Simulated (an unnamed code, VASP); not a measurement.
**Two plane-wave programs on Al2BN**

```
Al B N
1.0
     3.04574    0.00000    0.00000
    -0.69260    3.32259    0.00000
    -0.71304   -1.15730    8.84205
Al B N
4 2 2
Direct
  0.85658 0.18625 0.82745
  0.77202 0.43895 0.35647
  0.31469 0.58586 0.60886
  0.45034 0.66943 0.04254
  0.04162 0.12680 0.08859
  0.86147 0.00553 0.52940
  0.46386 0.58658 0.81930
  0.23943 0.40060 0.22739
```

Change from the starting cell: the structure that the rattled cell fell into.

Alike in both runs: functional PBE; k mesh 6 × 6 × 2; occupations gaussian, width 0.1 eV; no spin polarisation.

The unnamed code relaxed the structure, and its values are those at the end. VASP's run is a single point on that final structure, the one shown.

|  | VASP | unnamed code |
| --- | --- | --- |
| version | VASP 6.6.1 | unnamed code |
| potentials or method | VASP PAW PBE potentials, release 64 (Al, B, N), cutoff 520 eV | scalar-relativistic, plane waves, PAW |
| valence electrons in the cell | 28 | 28 |

The unnamed code gave:

| Item | Value |
| --- | --- |
| gap on the k mesh at the Fermi level (eV) | none |
| pressure (GPa) | 0.1 |
| rms of the force components (eV/Å) | 0.010 |

Q: What did VASP give for the same quantities?

A: gap on the k mesh at the Fermi level (eV): none; pressure (GPa): 0.0; rms of the force components (eV/Å): 0.019.

A gap of «none» marks a metal or a gap that the smearing closes.

Cost of the runs:

|  | unnamed code | VASP |
| --- | --- | --- |
| wall time | 17 s | not given |
| run on | 1 thread | 1 core |
| processor | Arm Neoverse V1 | Intel Xeon 8259CL |
| launch command | `dft run input.yaml --threads 1 --pin off --max-ram 2560MiB --backend cpu --events-out ev --progress --plain --runs-dir out` | `mpirun -np 1 vasp_std > vasp.out` |

Each time is that of a single run on a host shared with other jobs, which can slow it. The unnamed code's time covers its whole relaxation, of 2 steps. The unnamed code was a development build. These times show the scale of the cost.
